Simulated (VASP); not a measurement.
Write the native input for VASP 6.6.1 that does the following.

- Task: single point
- Functional: r2SCAN
- Potentials or basis: VASP PAW PBE potentials, release 64 (Na_pv)
- Cutoff: 520 eV
- k mesh: 17 × 17 × 17
- Occupations: fermi-dirac, width 0.1 eV
- Spin: no spin polarisation
- Dipole correction: no
- Further INCAR settings: ALGO = Normal; EDIFF = 1e-06; NBANDS = 10

The system is Na.

```
CELL_PARAMETERS angstrom
-2.19383 2.19383 2.19383
2.19383 -2.19383 2.19383
2.19383 2.19383 -2.19383
ATOMIC_POSITIONS crystal
Na 0.00000 0.00000 0.00000
```

One way to write it, as run:

POSCAR

```
Na
1.0
   -2.1938287580      2.1938287580      2.1938287580
    2.1938287580     -2.1938287580      2.1938287580
    2.1938287580      2.1938287580     -2.1938287580
Na
1
Direct
    0.0000000000      0.0000000000      0.0000000000
```

INCAR.step1

```
PREC = Accurate ; ENCUT = 520
ISMEAR = -1 ; SIGMA = 0.1
LREAL = False ; LASPH = True
NELM = 60 ; NBANDS = 10
GGA = PE ; ALGO = Normal
EDIFF = 1E-4 ; LWAVE = True
LCHARG = False
```

INCAR.step2

```
PREC = Accurate ; ENCUT = 520
EDIFF = 1E-6 ; ISMEAR = -1
SIGMA = 0.1 ; LREAL = False
LASPH = True ; NELM = 60
ALGO = Normal ; ISIF = 2
LWAVE = False ; LCHARG = True
METAGGA = R2SCAN ; LMIXTAU = True
LELF = True ; LVHAR = True
NBANDS = 10 ; ISTART = 1
```

KPOINTS

```
Automatic mesh
0
Gamma
  17 17 17
```

Potentials or basis: VASP PAW PBE potentials, release 64 (Na_pv).

Launch:

```sh
$ cat potpaw_PBE.64/Na_pv/POTCAR > POTCAR
$ cp INCAR.step1 INCAR
$ mpirun -np 1 vasp_std > vasp.out
$ cp INCAR.step2 INCAR
$ mpirun -np 1 vasp_std > vasp.out
```

It gave:

```yaml
Pressure: -0.7 GPa
Band_gap_on_the_k_mesh: zero (an odd number of electrons rules out a gap without spin polarisation)
```

Caveat: the PAW data sets were made with another functional, which shifts forces and pressure a little.

Run time: 9.9 min on 1 thread of AMD EPYC 7R13, with other jobs on the host, peak memory 0.16 GiB.
